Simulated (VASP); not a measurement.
Write the native input for VASP 6.6.1 that does the following.

| Item | Value |
| --- | --- |
| Task | single point |
| Functional | HSE06 |
| Potentials or basis | VASP PAW PBE potentials, release 64 (Ge_d, Ga_d) |
| Cutoff | 520 eV |
| k mesh | 4 × 4 × 4 |
| Occupations | fermi-dirac, width 0.05 eV |
| Spin | no spin polarisation |
| Dipole correction | no |
| Grid for exact exchange (PRECFOCK) | Normal |
| Further INCAR settings | ALGO = Normal; EDIFF = 1e-06; NBANDS = 36 |
| Share of exact exchange | 0.25 |
| Screening parameter | 0.2079 1/Å |

Crystal: GaGe3.

```xyz
4
Lattice="4.2191 0.0000 0.0000 0.0000 4.2191 0.0000 0.0000 0.0000 4.2191" Properties=species:S:1:pos:R:3 pbc="T T T"
Ge    2.1095    2.1095    0.0000
Ge    2.1095    0.0000    2.1095
Ge    0.0000    2.1095    2.1095
Ga    0.0000    0.0000    0.0000
```

One way to write it, as run:

POSCAR

```
GaGe3
1.0
    4.2190787897      0.0000000000      0.0000000000
    0.0000000000      4.2190787897      0.0000000000
    0.0000000000      0.0000000000      4.2190787897
Ge Ga
3 1
Direct
    0.5000000000      0.5000000000      0.0000000000
    0.5000000000      0.0000000000      0.5000000000
    0.0000000000      0.5000000000      0.5000000000
    0.0000000000      0.0000000000      0.0000000000
```

INCAR.step1

```
PREC = Accurate
ENCUT = 520
EDIFF = 1E-5
ISMEAR = -1
SIGMA = 0.05
LREAL = F
LASPH = T
NELM = 60
ALGO = Normal
ISIF = 2
LWAVE = T
LCHARG = F
GGA = PE
NBANDS = 36
KPAR = 4
```

INCAR.step2

```
PREC = Accurate
ENCUT = 520
EDIFF = 1E-6
ISMEAR = -1
SIGMA = 0.05
LREAL = F
LASPH = T
NELM = 60
ALGO = Normal
ISIF = 2
LWAVE = F
LCHARG = F
GGA = PE
LHFCALC = T
HFSCREEN = 0.2079
PRECFOCK = Normal
ISTART = 1
NBANDS = 36
KPAR = 4
```

KPOINTS

```
regular mesh
0
Gamma
  4 4 4
```

Potentials or basis: VASP PAW PBE potentials, release 64 (Ge_d, Ga_d).

Command:

```console
$ cat potpaw_PBE.64/Ge_d/POTCAR potpaw_PBE.64/Ga_d/POTCAR > POTCAR
$ cp INCAR.step1 INCAR
$ mpirun -np 4 vasp_std > vasp.out
$ cp INCAR.step2 INCAR
$ mpirun -np 4 vasp_std > vasp.out
```

It gave:

The pressure is 0.2 GPa and the band gap on the k mesh is zero (an odd number of electrons rules out a gap without spin polarisation).

Caveat: the k points lie up to 0.37 Å⁻¹ apart, too coarse for converged energies and pressures of a metal; the PAW data sets were made with another functional, which shifts forces and pressure a little; an odd number of electrons without spin polarisation forces a metal; a magnetic or distorted state may lie lower.

Run time: 21 min on 4 MPI ranks on Intel(R) Xeon(R) Platinum 8488C (Sapphire Rapids), with other jobs on the host, peak memory 0.31 GiB a rank.
